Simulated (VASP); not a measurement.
Set up this calculation in VASP 6.6.1, as the native input.

* Task: relaxation of cell and atoms
* Functional: PBE
* Potentials or basis: VASP PAW PBE potentials, release 64 (Ga_d, Hg, S)
* Cutoff: 500 eV
* k mesh: 4 × 4 × 4
* Occupations: gaussian, width 0.1 eV
* Spin: no spin polarisation
* Dipole correction: no
* Further INCAR settings: ALGO = Normal; EDIFF = 1e-07; IBRION = 2; EDIFFG = -0.04; NSW = 90; ISIF = 3

The structure of GaHgS lies in POSCAR:

```
GaHgS
1.0
    3.9691033100      0.0000000000      0.0000000000
    0.0000000000      3.9691033100      0.0000000000
    0.0000000000      0.0000000000      4.0426994000
Ga Hg S
1 1 1
Direct
    0.5000000000      0.5000000000      0.0000000000
    0.5000000000      0.5000000000      0.5000000000
    0.0000000000      0.0000000000      0.0000000000
```

The cell was generated, and may not be a known phase.

One way to write it, as run:

INCAR

```
SYSTEM = GaHgS
ALGO     = Normal         ! electronic algorithm
EDIFF    = 1E-7           ! SCF threshold, eV
EDIFFG   = -0.04          ! ionic threshold
ENCUT    = 500            ! plane-wave cutoff, eV
GGA      = PE             ! functional
GGA_COMPAT= .FALSE.      
IBRION   = 2              ! ionic algorithm
ISIF     = 3              ! what is computed and relaxed
ISMEAR   = 0              ! smearing method
LASPH    = .TRUE.         ! aspherical terms in the spheres
LCHARG   = .FALSE.        ! write CHGCAR
LREAL    = .FALSE.        ! projectors in reciprocal space
LWAVE    = .FALSE.        ! write WAVECAR
NELM     = 120            ! most SCF steps
NELMIN   = 4            
NSW      = 90             ! ionic steps
PREC     = Accurate       ! precision mode
SIGMA    = 0.1            ! smearing width, eV
```

KPOINTS

```
k-points
0
G
  4 4 4
  0 0 0
```

Potentials or basis: VASP PAW PBE potentials, release 64 (Ga_d, Hg, S).

Launch:

```console
$ cat potpaw_PBE.64/Ga_d/POTCAR potpaw_PBE.64/Hg/POTCAR potpaw_PBE.64/S/POTCAR > POTCAR
$ mpirun -np 1 vasp_std > vasp.out
```

It gave:

```yaml
Relaxed_volume: 24.19 Å³/atom
Relaxed_cell: a = 3.555 Å, b = 3.555 Å, c = 5.741 Å, α = 90.00°, β = 90.00°, γ = 90.00°
Space_group_after_relaxing_to_0.1_Å: P4/mmm (No. 123)
Energy_gained_by_relaxing: 1661.7 meV/atom
Ionic_steps: 15
Pressure_after_relaxing: 0.1 GPa
Band_gap_on_the_k_mesh: zero (an odd number of electrons rules out a gap without spin polarisation)
```

Caveat: the k points lie up to 0.44 Å⁻¹ apart in the final cell, too coarse for converged energies and pressures of a metal; a cell axis changed by over 15 % at a fixed basis, so the end point is rough; spin-orbit coupling is left out, which moves the levels of the heavy elements.

Wall time 4.5 min on 1 thread of Intel Xeon 8481C, on a shared host, peak memory 0.19 GiB.
